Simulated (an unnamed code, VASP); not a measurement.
# KLiF2 in VASP and in the unnamed code

The input POSCAR:

```
KLiF2
1.0
    1.6541218764      0.9550077106      5.7596873398
   -1.6541218764      0.9550077106      5.7596873398
    0.0000000000     -1.9100154212      5.7596873398
Li K F
1 1 2
Direct
    1.0000000000      0.0000000000      0.0000000000
    0.5000000000      0.5000000000      0.5000000000
    0.2689466835      0.2689466835      0.2689466835
    0.7310533165      0.7310533165      0.7310533165
```

File INCAR.step1:

```
ALGO = Normal
EDIFF = 1E-4
ENCUT = 520
GGA = PE
ISMEAR = 0
LASPH = True
LCHARG = False
LREAL = False
LWAVE = True
NBANDS = 21
NELM = 100
PREC = Accurate
SIGMA = 0.01
```

The input INCAR.step2:

```
ALGO = Normal
EDIFF = 1E-6
ENCUT = 520
ISIF = 2
ISMEAR = 0
ISTART = 1
LASPH = True
LCHARG = False
LMIXTAU = True
LREAL = False
LWAVE = False
METAGGA = R2SCAN
NBANDS = 21
NELM = 100
PREC = Accurate
SIGMA = 0.01
```

KPOINTS

```
k-points
0
Gamma
  8 8 8
```

Input for the unnamed code:

```yaml
crystal:
  lattice:
    - [1.6541218764, 0.9550077106, 5.7596873398]
    - [-1.6541218764, 0.9550077106, 5.7596873398]
    - [0.0, -1.9100154212, 5.7596873398]
  atoms:
    - { symbol: Li, position: [1.0, 0.0, 0.0] }
    - { symbol: K, position: [0.5, 0.5, 0.5] }
    - { symbol: F, position: [0.2689466835, 0.2689466835, 0.2689466835] }
    - { symbol: F, position: [0.7310533165, 0.7310533165, 0.7310533165] }
kpoints:
  mp_grid: { grid: [8, 8, 8] }
hamiltonian:
  xc: r2scan
scf:
  occupations: { method: fixed }
  n_extra_bands: 5
output:
  forces: true
  stress: true
  eigenvalues: true
```

Alike in both runs: task single point; functional r2SCAN; k mesh 8 × 8 × 8; no spin polarisation.

|  | VASP | unnamed code |
| --- | --- | --- |
| version | VASP 6.6.1 | unnamed code |
| potentials or method | VASP PAW PBE potentials, release 64 (Li_sv, K_sv, F) | plane waves, PAW |
| plane-wave cutoff (eV) | 520 | 500 |
| occupations | gaussian, width 0.01 eV | fixed |
| valence electrons in the cell | 26 | 26 |

|  | VASP | unnamed code | unnamed code less VASP |
| --- | --- | --- | --- |
| gap on the k mesh at the Fermi level (eV) | 7.13 | 7.10 | -0.028 |
| rms of the force components (eV/Å) | 0.031 | 0.048 | +0.0164 |

VASP's potentials were made for PBE, not for r2SCAN. Atom by atom the forces differ by 0.016 eV/Å (rms over components).

Noted on VASP's run: the cutoff is under 1.25 times that of the potentials, so the pressure is a little rough.

Cost of the runs:

- unnamed code: 4.7 s of wall time on 2 threads of an Arm Neoverse V1, started by `dft run input.yaml --threads 2 --pin off --max-ram 2764MiB --backend cpu --events-out ev --progress --plain --runs-dir out`.

Each time is that of a single run on a shared host, so it is rough. A run may also have computed things that aren't shown. The unnamed code was a development build.
